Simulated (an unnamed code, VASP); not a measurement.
**Hf2SnTe6 in VASP and in the unnamed code**

```
Hf Sn Te
1.0
     7.06733    0.00000    0.00000
    -3.53367    6.12049    0.00000
     0.00000    0.00000    6.93772
Hf Sn Te
2 1 6
Direct
  0.66667 0.33333 0.00000
  0.33333 0.66667 0.00000
  0.00000 0.00000 0.00000
  0.64743 0.64743 0.25557
  0.35257 0.00000 0.25557
  0.00000 0.35257 0.25557
  0.00000 0.64743 0.74443
  0.64743 0.00000 0.74443
  0.35257 0.35257 0.74443
```

Alike in both runs: task relaxation of cell and atoms; functional PBE; k mesh 6 × 6 × 6; occupations gaussian, width 0.1 eV; no spin polarisation.

|  | VASP | unnamed code |
| --- | --- | --- |
| version | VASP 6.6.1 | unnamed code |
| potentials or method | VASP PAW PBE potentials, release 64 (Hf_pv, Sn_d, Te) | scalar-relativistic, plane waves, PAW |
| plane-wave cutoff (eV) | 600 | 420 |
| valence electrons in the cell | 70 | 162 |

The unnamed code gave:

* gap on the k mesh at the Fermi level, each at its own relaxed structure (eV): none
* relaxed volume (Å³/atom): 33.34
* relaxed length of the cell vector where the two differ most in proportion (Å): 6.938

Task: Which values does VASP return?

Result: gap on the k mesh at the Fermi level, each at its own relaxed structure (eV): none; relaxed volume (Å³/atom): 33.28; relaxed length of the cell vector where the two differ most in proportion (Å): 6.933.

A gap of «none» marks a metal or a gap that the smearing closes. VASP's potentials hold 70 valence electrons a cell and the unnamed code's 162, so a difference there can come from the potentials and not from the codes.

Neither program's run includes spin-orbit coupling.

How long it took:

- unnamed code: 16 s of wall time on 4 threads of an Intel Xeon 6975P-C (Granite Rapids), started by `dft run input.yaml --threads 4 --pin off --max-ram 8192MiB --backend cpu --events-out ev --progress --plain --runs-dir out`.

Each time is that of a single run on a host shared with other jobs, which can slow it. The unnamed code's time covers its whole relaxation, of 2 steps. The unnamed code was a development build. These times show the scale of the cost.
